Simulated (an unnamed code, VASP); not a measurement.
HfB in VASP and in the unnamed code

The input INCAR:

```
SYSTEM = HfB
ALGO = Normal
EDIFF = 1E-6
ENCUT = 500
GGA = PE
GGA_COMPAT = .FALSE.
ISIF = 2
ISMEAR = 0
LASPH = .TRUE.
LCHARG = .TRUE.
LELF = .TRUE.
LREAL = .FALSE.
LVHAR = .TRUE.
LWAVE = .FALSE.
NBANDS = 14
NELM = 120
PREC = Accurate
SIGMA = 0.05
```

File KPOINTS:

```
k-points
0
G
  12 12 12
  0 0 0
```

POSCAR

```
HfB
1.0
    0.0000000000      2.3176750390      2.3176750390
    2.3176750390      0.0000000000      2.3176750390
    2.3176750390      2.3176750390      0.0000000000
Hf B
1 1
Direct
    0.5000000000      0.5000000000      0.5000000000
    0.0000000000      0.0000000000      0.0000000000
```

Input for the unnamed code:

```yaml
crystal:
  lattice:
    - [0.0, 2.317675039, 2.317675039]
    - [2.317675039, 0.0, 2.317675039]
    - [2.317675039, 2.317675039, 0.0]
  atoms:
    - { symbol: Hf, position: [0.5, 0.5, 0.5] }
    - { symbol: B, position: [0.0, 0.0, 0.0] }
basis:
  ecutwfc: 420
  ecutrho_ratio: 4
kpoints:
  mp_grid: { grid: [12, 12, 12] }
hamiltonian:
  xc: pbe
scf:
  occupations: { method: gaussian, width: 0.05 }
output:
  forces: true
  stress: true
  eigenvalues: true
```

Alike in both runs: task single point; functional PBE; k mesh 12 × 12 × 12; occupations gaussian, width 0.05 eV; no spin polarisation.

|  | VASP | unnamed code |
| --- | --- | --- |
| version | VASP 6.6.1 | unnamed code |
| potentials or method | VASP PAW PBE potentials, release 64 (Hf_pv, B) | scalar-relativistic, plane waves, PAW |
| plane-wave cutoff (eV) | 500 | 420 |
| valence electrons in the cell | 13 | 29 |

|  | VASP | unnamed code | unnamed code less VASP |
| --- | --- | --- | --- |
| pressure (GPa) | 27.9 | 27.2 | -0.79 |

The functional is the same, so the differences come from potentials, cutoffs and numerics. VASP's potentials hold 13 valence electrons a cell and the unnamed code's 29, so a difference there can come from the potentials and not from the codes.

Spin-orbit coupling is off throughout.
